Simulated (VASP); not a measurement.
A run of VASP 6.6.1 is set up as follows.

INCAR

```
SYSTEM = H10SO4
PREC = Accurate
ENCUT = 520
EDIFF = 1E-6
ISMEAR = -1
SIGMA = 0.05
LREAL = .False.
LASPH = .True.
NELM = 120
ALGO = Normal
ISIF = 2
LWAVE = .False.
LCHARG = .False.
GGA = PE
IVDW = 12
NBANDS = 33
GGA_COMPAT = .False.
```

The input KPOINTS:

```
regular mesh
0
Gamma
  1 1 1
  0 0 0
```

The input POSCAR:

```
H10SO4
1.0
    6.1622400000      0.0000000000      0.0000000000
    0.0000000000      6.1622400000      0.0000000000
    0.0000000000      0.0000000000      6.1622400000
O H S
4 10 1
Direct
    0.7807063665      0.2009171989      0.4758983746
    0.7004271174      0.8309965207      0.7525510204
    0.5512118970      0.1980286389      1.0225340136
    0.4168614010      0.4499500182      0.4679467207
    0.7477475723      0.0863160150      0.5821259802
    0.6748844576      0.3249792283      0.5078834969
    0.6533987641      0.9229111492      0.8741139586
    0.5506276938      0.7958956483      0.6988692424
    0.5774848107      0.1909532897      1.1741509581
    0.6641902944      0.3028931038      0.9824187309
    0.3149666355      0.5057901023      0.5822882588
    0.3143012930      0.3590415174      0.3791478423
   -0.0492028873      0.6159610791      0.8149309342
    0.0137936854      0.3396979021      0.7004920289
    0.1023816015      0.4612121566      0.8696837514
```

Potentials or basis: VASP PAW PBE potentials, release 64 (O, H, S).

Command:

```sh
$ cat potpaw_PBE.64/O/POTCAR potpaw_PBE.64/H/POTCAR potpaw_PBE.64/S/POTCAR > POTCAR
$ mpirun -np 1 vasp_gam > vasp.out
```

Task: What does it give for the dispersion energy per atom?

Result: -0.030 eV.

Task: Predict the largest force.

Result: 1.812 eV/Å.

Task: What does it give for the pressure?

Result: -1.1 GPa.

Stress tensor (GPa, compression positive):
```
-2.49 -0.16 -0.88
-0.16 -1.19 -0.61
-0.88 -0.61  0.34
```

Caveat: the k points lie up to 1.02 Å⁻¹ apart, too coarse for converged energies, forces and pressures.

Run time: the PBE+D3(BJ) single point behind this (15 atoms in its input) took 26 s of wall time on one MPI rank of Intel Xeon 8259CL. The host was shared with other jobs, which can slow a run.
